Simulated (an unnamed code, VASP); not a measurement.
# Two plane-wave programs on GaP

```
Ga P
1.0
     0.00000    2.69815    2.74897
     2.69815    0.00000    2.74897
     2.69815    2.69815    0.00000
Ga P
1 1
Cartesian
  0.0000 0.0000 0.0000
  1.3491 1.3491 1.3745
```

Change from the starting cell: epitaxial_xy strain -1.0%.

Alike in both runs: task single point; functional HSE06; k mesh 6 × 6 × 6; no spin polarisation.

|  | VASP | unnamed code |
| --- | --- | --- |
| version | VASP 6.6.1 | unnamed code |
| potentials or method | VASP PAW PBE potentials, release 64 (Ga_d, P) | plane waves, PAW |
| plane-wave cutoff (eV) | 520 | 420 |
| occupations | gaussian, width 0.01 eV | fixed |
| valence electrons in the cell | 18 | 18 |

|  | VASP | unnamed code | unnamed code less VASP |
| --- | --- | --- | --- |
| gap on the k mesh at the Fermi level (eV) | 2.19 | 2.18 | -0.003 |
| pressure (GPa) | 1.6 | 1.8 | +0.18 |
| traceless stress, the component that is largest in VASP (GPa) | -1.05 | -1.05 | +0.006 |

The unnamed code's warnings: stress exchange threshold loose, stress scf threshold loose.

Cost of the runs:

- unnamed code: 19 s of wall time on 1 NVIDIA H100 GPU, with 2 threads of an AMD EPYC 7R13 (Zen 3).

Each time is that of a single run on a shared host, so it is rough. A run may also have computed things that aren't shown. The unnamed code was a development build.
